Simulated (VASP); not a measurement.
# LiHF2 (R3m) in VASP: notebook

LiHF2 is run at these levels: LDA; tasks: single point.

Program: VASP 6.6.1. These are calculated values, not measurements. Logs are shortened: lines on timing, memory, paths and dates and some standing lists are left out, and cuts for length are marked.

## 1. The cell of the first run

Symmetry: R3m, No. 160, trigonal system. Conventional cell: a = 2.934 Å, b = 2.934 Å, c = 13.100 Å, α = 90.00°, β = 90.00°, γ = 120.00°. Li (site symmetry 3m) has 6 F at 1.99 to 2.04 Å and 3 H at 2.70 Å within 2.7 Å. Within 1.3 Å of H (site symmetry 3m) lie 2 F at 0.97 to 1.22 Å. Within 1.3 Å of F (site symmetry 3m) lie 1 H at 0.97 Å. Within 1.6 Å of F (site symmetry 3m) lie 1 H at 1.22 Å.

## 2. Single point, LDA (shortest bond scaled by 0.85)

Input file INCAR:

```
PREC = Accurate ; ENCUT = 520
EDIFF = 1E-6 ; ISMEAR = -1
SIGMA = 0.03 ; LREAL = False
LASPH = True ; NELM = 100
ALGO = Normal ; ISIF = 2
LWAVE = False ; LCHARG = True
GGA = CA ; LELF = True
LVHAR = True ; NBANDS = 17
```

Input file KPOINTS:

```
Automatic mesh
0
Gamma
  8 8 8
```

Input file POSCAR:

```
LiHF2
1.0
    1.4669835874      0.8469633691      4.3666887241
   -1.4669835874      0.8469633691      4.3666887241
    0.0000000000     -1.6939267382      4.3666887241
Li H F
1 1 2
Direct
    0.0000000000      0.0000000000      0.0000000000
    0.4934976410      0.4934976410      0.4934976410
    0.4198042390      0.4198042390      0.4198042390
    0.5866981200      0.5866981200      0.5866981200
```

Potentials or basis: VASP PAW LDA potentials, release 64 (Li_sv, H, F).

Run with:

```sh
> cat potpaw_LDA.64/Li_sv/POTCAR potpaw_LDA.64/H/POTCAR potpaw_LDA.64/F/POTCAR > POTCAR
> mpirun -np 1 vasp_std > vasp.out
```

OUTCAR:

```text
PREC = Accurate
   ENCUT = 520
   EDIFF = 1E-6
   ISMEAR = -1
   LREAL = False
   LASPH = True
   NELM = 100
   ISIF = 2
   GGA = CA

 ion  position               nearest neighbor table
   1  0.000  0.000  0.000-   4 1.99   4 1.99   4 1.99   3 2.04   3 2.04   3 2.04
   2  0.493  0.493  0.493-   3 0.97   4 1.22
   3  0.420  0.420  0.420-   2 0.97   1 2.04   1 2.04   1 2.04
   4  0.587  0.587  0.587-   2 1.22   1 1.99   1 1.99   1 1.99

  LATTYP: Found a trigonal (rhomboedric) cell.
 ALAT       =     4.6837333621
 COS(alpha) =     0.8038012759

  Lattice vectors:

 A1 = (   1.4669835874,   0.8469633691,   4.3666887241)
 A2 = (  -1.4669835874,   0.8469633691,   4.3666887241)
 A3 = (   0.0000000000,  -1.6939267382,   4.3666887241)

Analysis of symmetry for initial positions (statically):
=====================================================================
 Subroutine PRICEL returns:
 Original cell was already a primitive cell.

 Routine SETGRP: Setting up the symmetry group for a
 trigonal (rhombohedral) supercell.

 Subroutine GETGRP returns: Found  6 space group operations
 (whereof  6 operations were pure point group operations)
 out of a pool of 12 trial point group operations.

The static configuration has the point symmetry C_3v.

Analysis of symmetry for dynamics (positions and initial velocities):
=====================================================================
 Subroutine PRICEL returns:
 Original cell was already a primitive cell.

 Routine SETGRP: Setting up the symmetry group for a
 trigonal (rhombohedral) supercell.

 Subroutine GETGRP returns: Found  6 space group operations
 (whereof  6 operations were pure point group operations)
 out of a pool of 12 trial point group operations.

The dynamic configuration has the point symmetry C_3v.

 Subroutine INISYM returns: Found  6 space group operations
 (whereof  6 operations are pure point group operations),
 and found     1 'primitive' translations

----------------------------------------------------------------------------------------

                                     Primitive cell

  volume of cell :      32.5532

  direct lattice vectors                    reciprocal lattice vectors
     1.466983587  0.846963369  4.366688724     0.340835442  0.196781434  0.076335492
    -1.466983587  0.846963369  4.366688724    -0.340835442  0.196781434  0.076335492
     0.000000000 -1.693926738  4.366688724     0.000000000 -0.393562869  0.076335492

  length of vectors
     4.683733362  4.683733362  4.683733362     0.400897542  0.400897542  0.400897542

  position of ions in fractional coordinates (direct lattice)
     0.000000000  0.000000000  0.000000000
     0.493497641  0.493497641  0.493497641
     0.419804239  0.419804239  0.419804239
     0.586698120  0.586698120  0.586698120

  ion indices of the primitive-cell ions
   primitive index   ion index
                 1           1
                 2           2
                 3           3
                 4           4

----------------------------------------------------------------------------------------

 KPOINTS: Automatic mesh

Automatic generation of k-mesh.
 Grid dimensions read from file:
 generate k-points for:    8    8    8

 Generating k-lattice:

  Cartesian coordinates                     Fractional coordinates (reciprocal lattice)
     0.042604430  0.024597679  0.009541937     0.125000000  0.000000000  0.000000000
    -0.042604430  0.024597679  0.009541937     0.000000000  0.125000000  0.000000000
     0.000000000 -0.049195359  0.009541937     0.000000000  0.000000000  0.125000000

  Length of vectors
     0.050112193  0.050112193  0.050112193

  Shift w.r.t. Gamma in fractional coordinates (k-lattice)
     0.000000000  0.000000000  0.000000000

 Subroutine IBZKPT returns following result:
 ===========================================

 Found     65 irreducible k-points:

 Following reciprocal coordinates:
            Coordinates               Weight
  0.000000  0.000000  0.000000      1.000000
  0.125000 -0.000000  0.000000      6.000000
  0.250000 -0.000000  0.000000      6.000000
  0.375000 -0.000000  0.000000      6.000000
  0.500000 -0.000000  0.000000      3.000000
  0.125000  0.125000  0.000000      6.000000
[... 16 lines left out ...]
  0.250000  0.125000  0.125000      6.000000
  0.375000  0.125000  0.125000      6.000000
 [... further k-points ...]
   k-points           NKPTS =     65   k-points in BZ     NKDIM =     65   number of bands    NBANDS=     17
   number of dos      NEDOS =    301   number of ions     NIONS =      4
   total plane-waves  NPLWV =  46656
   dimension x,y,z NGX =    36 NGY =   36 NGZ =   36
   dimension x,y,z NGXF=    72 NGYF=   72 NGZF=   72
   ions per type =               1   1   2
   NGX,Y,Z   is equivalent  to a cutoff of  12.78, 12.78, 12.78 a.u.
   NGXF,Y,Z  is equivalent  to a cutoff of  25.56, 25.56, 25.56 a.u.
 SYSTEM =  unknown system
   PREC   = accura    normal or accurate (medium, high low for compatibility)
   ISTART =      0    job   : 0-new  1-cont  2-samecut
   ICHARG =      2    charge: 1-file 2-atom 10-const
   ISPIN  =      1    spin polarized calculation?
   LNONCOLLINEAR =      F non collinear calculations
   LSORBIT =      F    spin-orbit coupling
   LASPH  =      T    aspherical Exc in radial PAW
   ENCUT  =  520.0 eV  38.22 Ry    6.18 a.u.   8.71  8.71  8.71*2*pi/ulx,y,z
   NELM   =    100;   NELMIN=  2; NELMDL= -5     # of ELM steps
   EDIFF  = 0.1E-05   stopping-criterion for ELM
   LREAL  =      F    real-space projection
   EDIFFG = 0.1E-04   stopping-criterion for IOM
   NSW    =      0    number of steps for IOM
   IBRION =     -1    ionic relax: 0-MD 1-quasi-New 2-CG
   NFREE  =      0    steps in history (QN), initial steepest desc. (CG)
   ISIF   =      2    stress and relaxation
   ISYM   =      2    0-nonsym 1-usesym 2-fastsym
   POTIM  = 0.5000    time-step for ionic-motion
   TEBEG  =    0.0;   TEEND  =   0.0 temperature during run
   PSTRESS=    0.0 pullay stress
   NELECT =      18.0000    total number of electrons
   NUPDOWN=      -1.0000    fix difference up-down
   EMIN   =  10.00;   EMAX   =-10.00  energy-range for DOS
   EFERMI =   0.00;   METHOD = LEGACY
   ISMEAR =    -1;   SIGMA  =   0.03  broadening in eV -4-tet -1-fermi 0-gaus
   EFERMI_NEDOS =   21; number of points for ismear=-14 and -15
   IALGO  =     38    algorithm
   IMIX   =      4    mixing-type and parameters
     AMIX     =   0.40;   BMIX     =  1.00
     AMIX_MAG =   1.60;   BMIX_MAG =  1.00
  volume/ion in A,a.u.               =       8.14        54.92
  Fermi-wavevector in a.u.,A,eV,Ry     =   1.343697  2.539218 24.565598  1.805520
  Thomas-Fermi vector in A             =   2.471750
   LORBIT       =      0    0 simple, 1 ext, 2 COOP (PROOUT), +10 PAW based schemes
   GGA     = CA    functional components
   LHFCALC =     F    Hartree Fock is set to
   AEXX    =    0.0000 exact exchange contribution
   IVDW    =     0    specifies the selected vdW correction
   LEPSILON=     F    determine dielectric tensor
   LRPA    =     F    only Hartree local field effects (RPA)
 non-spin polarized calculation
  energy-cutoff  :      520.00
  volume of cell :       32.55
 maximum number of plane-waves:       904
   NGX = 17   NGY = 17   NGZ = 17

 number of electron      18.0000000 magnetization

 Free energy of the ion-electron system (eV)
  ---------------------------------------------------
  ext. energy  EPLUGINS =         0.00000000
  ---------------------------------------------------
  free energy    TOTEN  =       -19.54186442 eV

  energy without entropy =      -19.54186442  energy(sigma->0) =      -19.54186442

 E-fermi :  -1.6625     XC(G=0):  -9.9571

 val. band max:       -2.4883882399   @ k =   0.5000   0.5000   0.5000
 cond. band min:       5.2864898322   @ k =   0.0000   0.0000   0.0000
 fundamental gap:      7.7748780722
 Fermi energy:        -1.6624570943

 k-point     1 :       0.0000    0.0000    0.0000
  band No.  band energies     occupation
      1     -42.3749      2.00000
      2     -24.5758      2.00000
      3     -21.7664      2.00000
      4      -9.1982      2.00000
      5      -3.9714      2.00000
      6      -3.9714      2.00000
[... 9 lines left out ...]
     16      20.7083      0.00000
     17      20.7083      0.00000

 k-point     2 :       0.1250   -0.0000    0.0000
  band No.  band energies     occupation
      1     -42.3700      2.00000
      2     -24.5348      2.00000
      3     -21.7355      2.00000
      4      -9.1331      2.00000
      5      -4.2862      2.00000
      6      -4.0257      2.00000
[... 9 lines left out ...]
     16      18.0659      0.00000
     17      20.8364      0.00000

 k-point     3 :       0.2500   -0.0000    0.0000
  band No.  band energies     occupation
      1     -42.3579      2.00000
      2     -24.4324      2.00000
      3     -21.6599      2.00000
      4      -8.9738      2.00000
      5      -4.9892      2.00000
      6      -4.1530      2.00000
[... 9 lines left out ...]
     16      17.2703      0.00000
     17      20.9162      0.00000

 k-point     4 :       0.3750   -0.0000    0.0000
  band No.  band energies     occupation
      1     -42.3458      2.00000
      2     -24.3270      2.00000
      3     -21.5825      2.00000
      4      -8.8128      2.00000
      5      -5.6247      2.00000
      6      -4.2754      2.00000
[... 9 lines left out ...]
     16      17.0355      0.00000
     17      19.4034      0.00000
[... 343 lines left out ...]
      1     -42.3749      2.00000
      2     -24.5637      2.00000
      3     -21.7938      2.00000
      4      -9.0860      2.00000
      5      -3.9787      2.00000
      6      -3.9787      2.00000
[... 9 lines left out ...]
     16      20.9510      0.00000
     17      20.9510      0.00000

 k-point    23 :       0.2500    0.1250    0.1250
  band No.  band energies     occupation
      1     -42.3699      2.00000
      2     -24.5155      2.00000
      3     -21.7766      2.00000
      4      -8.9615      2.00000
      5      -4.3359      2.00000
      6      -4.0220      2.00000
[... 9 lines left out ...]
     16      18.7452      0.00000
     17      20.8347      0.00000

 k-point    24 :       0.3750    0.1250    0.1250
  band No.  band energies     occupation
      1     -42.3578      2.00000
      2     -24.4117      2.00000
      3     -21.7035      2.00000
      4      -8.7897      2.00000
      5      -5.0630      2.00000
      6      -4.1497      2.00000
[... 9 lines left out ...]
     16      17.4897      0.00000
     17      20.0966      0.00000

 [... further k-points ...]

------------------------ aborting loop because EDIFF is reached ----------------------------------------

  FORCE on cell =-STRESS in cart. coord.  units (eV):
  Direction    XX          YY          ZZ          XY          YZ          ZX
  --------------------------------------------------------------------------------------
  -------------------------------------------------------------------------------------
  Total       -0.6595369     -0.6595369      4.1553580      0.0000000      0.0000000      0.0000000
  in kB      -32.4605820    -32.4605820    204.5152337      0.0000000      0.0000000      0.0000000
  external PRESSURE =      46.5313566 kB  Pullay stress =       0.0000000 kB

 VOLUME and BASIS-vectors are now :
 -----------------------------------------------------------------------------
  energy-cutoff  :      520.00
  volume of cell :       32.55
      direct lattice vectors                 reciprocal lattice vectors
     1.466983587  0.846963369  4.366688724     0.340835442  0.196781434  0.076335492
    -1.466983587  0.846963369  4.366688724    -0.340835442  0.196781434  0.076335492
     0.000000000 -1.693926738  4.366688724     0.000000000 -0.393562869  0.076335492

 POSITION                                       TOTAL-FORCE (eV/Angst)
 -----------------------------------------------------------------------------------
      0.00000      0.00000      0.00000         0.000000      0.000000     -0.400286
      0.00000      0.00000      6.46485         0.000000      0.000000      3.316513
      0.00000      0.00000      5.49946         0.000000     -0.000000     -4.318819
      0.00000      0.00000      7.68578         0.000000     -0.000000      1.402592
 -----------------------------------------------------------------------------------
    total drift:                               -0.000000      0.000000     -0.003054

  FREE ENERGIE OF THE ION-ELECTRON SYSTEM (eV)
  ---------------------------------------------------
  free  energy   TOTEN  =       -19.5418644173 eV

  energy  without entropy=      -19.5418644173  energy(sigma->0) =      -19.54186442
```

It took 44 s on 1 thread of Intel Xeon Platinum 8259CL at 2.50GHz (Skylake/Cascade Lake), shared host; peak memory 0.18 GiB.

What came out:

- Free energy: -19.5419 eV
- Largest force: 4.319 eV/Å
- Band gap on the k mesh: 7.77 eV (least direct gap 7.84 eV)

Forces in eV/Å, atoms in the order of the input:
```
Li   0.000  0.000 -0.400
H    0.000  0.000  3.317
F    0.000  0.000 -4.319
F    0.000  0.000  1.403
```

Caveat: the cell differs from its parent crystal (shortest bond scaled by 0.85); the cutoff is under 1.25 times the usual one of these potentials, so pressure, stress and relaxed cells hold a basis-set (Pulay) error; forces of over 1 eV/Å act on the atoms, so gaps and moduli don't describe the material at rest.

(Part 1 of 2 ends here.)
